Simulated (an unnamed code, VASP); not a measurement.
Sc3As in VASP and in the unnamed code

```
Sc As
1.0
    -2.72157    2.72157    2.72157
     2.72157   -2.72157    2.72157
     2.72157    2.72157   -2.72157
Sc As
3 1
Direct
  0.00000 0.50000 0.50000
  0.50000 0.00000 0.50000
  0.50000 0.50000 0.00000
  0.00000 0.00000 0.00000
```

Change from the starting cell: species swapped into the Sb3Au type (Im-3m, No. 229).

Alike in both runs: task single point; functional PBE; k mesh 4 × 4 × 4; occupations gaussian, width 0.1 eV; no spin polarisation.

|  | VASP | unnamed code |
| --- | --- | --- |
| version | VASP 6.6.1 | unnamed code |
| potentials or method | VASP PAW PBE potentials, release 64 (Sc_sv, As) | scalar-relativistic, plane waves, PAW |
| plane-wave cutoff (eV) | 520 | 420 |
| valence electrons in the cell | 38 | 48 |

|  | VASP | unnamed code | unnamed code less VASP |
| --- | --- | --- | --- |
| gap on the k mesh at the Fermi level (eV) | none | none | - |
| pressure (GPa) | 10.3 | 10.0 | -0.22 |

A gap of «none» marks a metal or a gap that the smearing closes. With one functional, cell and mesh, what is left measures potentials, basis and numerics. VASP's potentials hold 38 valence electrons a cell and the unnamed code's 48, so a difference there can come from the potentials and not from the codes.

The k mesh is coarse, so the values compare programs but aren't converged.

Cost of the runs:

|  | VASP | unnamed code |
| --- | --- | --- |
| wall time | not given | 1.2 s |
| run on | 1 core | 1 thread |
| processor | Intel Xeon Platinum 8488C (Sapphire Rapids) | Intel Xeon 6975P-C (Granite Rapids) |
| launch command | `mpirun -np 1 vasp_std > vasp.out` | `dft run input.yaml --threads 1 --pin off --max-ram 2560MiB --backend cpu --events-out ev --progress --plain --runs-dir out` |

Each time is that of a single run on a host shared with other jobs, which can slow it. A time includes anything else that the run computed. The unnamed code was a development build. These times show the scale of the cost.
